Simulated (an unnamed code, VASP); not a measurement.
AlN in VASP and in the unnamed code

```
Al N
1.0
     0.00000    2.19000    2.19000
     2.19000    0.00000    2.19000
     2.19000    2.19000    0.00000
Al N
1 1
Direct
  0.00000 0.00000 0.00000
  0.25000 0.25000 0.25000
```

Alike in both runs: functional PBEsol; k mesh 10 × 10 × 10; occupations gaussian, width 0.02 eV; no spin polarisation.

The unnamed code relaxed the structure, and its values are those at the end. VASP's run is a single point on that final structure, the one shown.

|  | VASP | unnamed code |
| --- | --- | --- |
| version | VASP 6.6.1 | unnamed code |
| potentials or method | VASP PAW PBE potentials, release 64 (Al, N) | scalar-relativistic, plane waves, PAW |
| plane-wave cutoff (eV) | 600 | 420 |
| valence electrons in the cell | 8 | 8 |

|  | VASP | unnamed code | unnamed code less VASP |
| --- | --- | --- | --- |
| gap on the k mesh at the Fermi level (eV) | 3.18 | 3.19 | +0.008 |
| least direct gap on the mesh (eV) | 4.06 | 4.04 | -0.016 |
| pressure (GPa) | -0.5 | -0.3 | +0.17 |

VASP's potentials were made for PBE, not for PBEsol. The unnamed code's warnings: stress scf threshold loose.

Time and hardware:

|  | VASP | unnamed code |
| --- | --- | --- |
| wall time | not given | 0.44 s |
| run on | 1 core | 2 threads |
| processor | Intel Xeon 8259CL | Intel Xeon 6975P-C (Granite Rapids) |
| launch command | `mpirun -np 1 vasp_std > vasp.out` | `dft run input.yaml --threads 2 --pin off --max-ram 5120MiB --backend cpu --events-out ev --progress --plain --runs-dir out` |

Each run was timed once on a host shared with other jobs, which can slow it. The unnamed code's time covers its whole relaxation. The unnamed code was a development build. These times show the scale of the cost.
